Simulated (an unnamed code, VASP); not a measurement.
**AlIn3As4 in VASP and in the unnamed code**

```
Al In As
1.0
     4.31305    0.00000    0.00000
     0.00000    4.31305    0.00000
     0.00000    0.00000   12.05577
Al In As
1 3 4
Direct
  0.50000 0.50000 0.50000
  0.00000 0.00000 0.74032
  0.50000 0.50000 0.00000
  0.00000 0.00000 0.25968
  0.50000 0.00000 0.12985
  0.00000 0.50000 0.39102
  0.50000 0.00000 0.60898
  0.00000 0.50000 0.87015
```

Alike in both runs: functional PBE; k mesh 4 × 4 × 2; occupations gaussian, width 0.1 eV; no spin polarisation.

The unnamed code relaxed the structure, and its values are those at the end. VASP's run is a single point on that final structure, the one shown.

|  | VASP | unnamed code |
| --- | --- | --- |
| version | VASP 6.6.1 | unnamed code |
| potentials or method | VASP PAW PBE potentials, release 64 (Al, In_d, As) | scalar-relativistic, plane waves, PAW |
| plane-wave cutoff (eV) | 520 | 420 |
| valence electrons in the cell | 62 | 102 |

|  | VASP | unnamed code | unnamed code less VASP |
| --- | --- | --- | --- |
| gap on the k mesh at the Fermi level (eV) | none | none | - |
| pressure (GPa) | 0.0 | 0.0 | -0.06 |
| rms of the force components (eV/Å) | 0.004 | 0.004 | -0.0004 |

A gap of «none» marks a metal or a gap that the smearing closes. The functional is the same, so the differences come from potentials, cutoffs and numerics. VASP's potentials hold 62 valence electrons a cell and the unnamed code's 102, so a difference there can come from the potentials and not from the codes.

The k mesh is coarse, so the values compare programs but aren't converged.

Cost of the runs:

- unnamed code: 55 s of wall time on 1 thread of an Intel Xeon at 2.7 GHz, started by `dft run input.yaml --threads 1 --pin off --max-ram 2560MiB --backend cpu --events-out ev --progress --plain --runs-dir out`.

Each time is that of a single run on a host shared with other jobs, which can slow it. The unnamed code's time covers its whole relaxation, of 5 steps. The unnamed code was a development build. These times show the scale of the cost.
